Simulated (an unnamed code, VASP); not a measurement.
Rb2Sb6Pd in VASP and in the unnamed code

INCAR

```
  PREC = Accurate
  ENCUT = 520
  EDIFF = 1E-6
  ISMEAR = -1
  SIGMA = 0.0219
  LREAL = False
  LASPH = True
  NELM = 80
  ALGO = Normal
  ISIF = 2
  LWAVE = False
  LCHARG = True
  GGA = PE
  LELF = True
  LVHAR = True
  NBANDS = 39
```

The input KPOINTS:

```
regular mesh
0
Gamma
  6 6 6
```

Contents of POSCAR:

```
Rb2Sb6Pd
1.0
    0.0000000000      5.0088970000      5.0088970000
    5.0088970000      0.0000000000      5.0088970000
    5.0088970000      5.0088970000      0.0000000000
Pd Rb Sb
1 2 6
Direct
    0.0000000000      0.0000000000      0.0000000000
    0.2500000000      0.2500000000      0.2500000000
    0.7500000000      0.7500000000      0.7500000000
    0.7500000000      0.2500000000      0.2500000000
    0.2500000000      0.7500000000      0.2500000000
    0.2500000000      0.7500000000      0.7500000000
    0.7500000000      0.2500000000      0.7500000000
    0.2500000000      0.2500000000      0.7500000000
    0.7500000000      0.7500000000      0.2500000000
```

Input for the unnamed code:

```yaml
crystal:
  lattice:
    - [0.0, 5.008897, 5.008897]
    - [5.008897, 0.0, 5.008897]
    - [5.008897, 5.008897, 0.0]
  atoms:
    - { symbol: Pd, position: [0.0, 0.0, 0.0] }
    - { symbol: Rb, position: [0.25, 0.25, 0.25] }
    - { symbol: Rb, position: [0.75, 0.75, 0.75] }
    - { symbol: Sb, position: [0.75, 0.25, 0.25] }
    - { symbol: Sb, position: [0.25, 0.75, 0.25] }
    - { symbol: Sb, position: [0.25, 0.75, 0.75] }
    - { symbol: Sb, position: [0.75, 0.25, 0.75] }
    - { symbol: Sb, position: [0.25, 0.25, 0.75] }
    - { symbol: Sb, position: [0.75, 0.75, 0.25] }
  symmetry: { tolerance: 0.0003 }
kpoints:
  mp_grid: { grid: [6, 6, 6], shift: [0, 0, 0] }
  band_path:
    path:
      - [0.0, 0.0, 0.0]
      - [0.5, 0.0, 0.5]
      - [0.625, 0.25, 0.625]
      - [0.375, 0.375, 0.75]
      - [0.0, 0.0, 0.0]
      - [0.5, 0.5, 0.5]
      - [0.5, 0.25, 0.75]
      - [0.5, 0.0, 0.5]
    npoints: 8
magnetization:
  spin_polarized: false
scf:
  occupations: { method: fermi_dirac, width: 0.0219 }
  lower_state_search: "off"
  max_iter: 200
hamiltonian:
  pseudopotentials: { kind: paw }
  xc: pbe
basis:
  ecutwfc: 420
  fft_grid_basis: typed
output:
  forces: true
  stress: true
  eigenvalues: true
  bader: true
  populations: true
  elf: true
  write_potential: true
  volumetric_format: npy
  dos:
    e_range: [-12, 8]
    de: 0.05
    projected: { site_lists: { Pd: [Pd], Rb: [Rb], Sb: [Sb] } }
checkpoint:
  read: saved_state
```

Alike in both runs: task single point; functional PBE; k mesh 6 × 6 × 6; occupations fermi-dirac, width 0.0219 eV; no spin polarisation.

```csv
,VASP,unnamed code
version,VASP 6.6.1,unnamed code
potentials or method,"VASP PAW PBE potentials, release 64 (Pd, Rb_sv, Sb)",PAW plane waves
plane-wave cutoff (eV),520,420
valence electrons in the cell,58,126
```

|  | VASP | unnamed code | unnamed code less VASP |
| --- | --- | --- | --- |
| pressure (GPa) | 8.4 | 8.5 | +0.05 |

The functional is the same, so the differences come from potentials, cutoffs and numerics. VASP's potentials hold 58 valence electrons a cell and the unnamed code's 126, so a difference there can come from the potentials and not from the codes.

Neither program's run includes spin-orbit coupling.
